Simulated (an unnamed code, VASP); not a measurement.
# Mo6CO in VASP and in the unnamed code

File INCAR:

```
SYSTEM = Mo6CO
ALGO = Normal
DIPOL = 0.5 0.5 0.329
EDIFF = 1E-7
ENCUT = 520
GGA = PE
IDIPOL = 3
ISIF = 2
ISMEAR = 0
LASPH = .TRUE.
LCHARG = .TRUE.
LDIPOL = .TRUE.
LELF = .TRUE.
LREAL = .FALSE.
LVACPOTAV = .TRUE.
LVHAR = .TRUE.
LWAVE = .FALSE.
NBANDS = 57
NELM = 60
PREC = Accurate
SIGMA = 0.1
```

Contents of KPOINTS:

```
k-points
0
G
  6 6 1
  0 0 0
```

Contents of POSCAR:

```
Mo6CO
1.0
    4.4695355114      0.0000000000      0.0000000000
   -2.2347677557      3.8707312960      0.0000000000
    0.0000000000      0.0000000000     22.2594351375
Mo C O
6 1 1
Direct
    0.6666666667      0.3333333333      0.1796990793
    0.3333333333      0.6666666667      0.2206857490
    0.0000000000      0.0000000000      0.2616724188
    0.6666666667      0.3333333333      0.2990140341
    0.3333333333      0.6666666667      0.3355214634
    0.0000000000      0.0000000000      0.3710532224
    0.1666666667      0.3333333333      0.4635982483
    0.2726213046      0.5452426092      0.5004475152
```

Input for the unnamed code:

```yaml
crystal:
  lattice:
    - [4.4695355114, 0.0, 0.0]
    - [-2.2347677557, 3.870731296, 0.0]
    - [0.0, 0.0, 22.2594351375]
  atoms:
    - { symbol: Mo, position: [0.6666666667, 0.3333333333, 0.1796990793] }
    - { symbol: Mo, position: [0.3333333333, 0.6666666667, 0.220685749] }
    - { symbol: Mo, position: [0.0, 0.0, 0.2616724188] }
    - { symbol: Mo, position: [0.6666666667, 0.3333333333, 0.2990140341] }
    - { symbol: Mo, position: [0.3333333333, 0.6666666667, 0.3355214634] }
    - { symbol: Mo, position: [0.0, 0.0, 0.3710532224] }
    - { symbol: C, position: [0.1666666667, 0.3333333333, 0.4635982483] }
    - { symbol: O, position: [0.2726213046, 0.5452426092, 0.5004475152] }
basis:
  ecutwfc: 420
kpoints:
  mp_grid: { grid: [6, 6, 1] }
hamiltonian:
  xc: pbe
scf:
  occupations: { method: gaussian, width: 0.1 }
output:
  forces: true
  eigenvalues: true
efield:
  axis: 3
  dipole_correction: true
  ramp_width: 0.04
```

Alike in both runs: task single point; functional PBE; k mesh 6 × 6 × 1; occupations gaussian, width 0.1 eV; no spin polarisation.

|  | VASP | unnamed code |
| --- | --- | --- |
| version | VASP 6.6.1 | unnamed code |
| potentials or method | VASP PAW PBE potentials, release 64 (Mo_sv, C, O) | scalar-relativistic, plane waves, PAW |
| plane-wave cutoff (eV) | 520 | 420 |
| valence electrons in the cell | 94 | 94 |

The unnamed code gave:

| Item | Value |
| --- | --- |
| gap on the k mesh at the Fermi level (eV) | none |
| rms of the force components (eV/Å) | 0.742 |
| work function, face that differs most (eV) | 4.50 |

**Question.** What did VASP give for the same quantities?

**Answer.** gap on the k mesh at the Fermi level (eV): none; rms of the force components (eV/Å): 0.748; work function, face that differs most (eV): 4.53.

Atom by atom the forces differ by 0.229 eV/Å (rms over components). A gap of «none» marks a metal or a gap that the smearing closes. The functional is the same, so the differences come from potentials, cutoffs and numerics.

Noted on VASP's run: the standard files for N, O and F lose accuracy on very short bonds.

Time and hardware:

|  | VASP | unnamed code |
| --- | --- | --- |
| wall time | not given | 4.2 s |
| run on | 1 core | 2 threads |
| processor | Intel Xeon 6975P-C (Granite Rapids) | AMD EPYC 9R45 (Zen 5) |
| launch command | `mpirun -np 1 vasp_std > vasp.out` | `dft run input.yaml --threads 2 --pin off --max-ram 6144MiB --backend cpu --events-out ev --progress --plain --runs-dir out` |

Each run was timed once on a shared host, so it is rough. A time includes anything else that the run computed. The unnamed code was a development build.
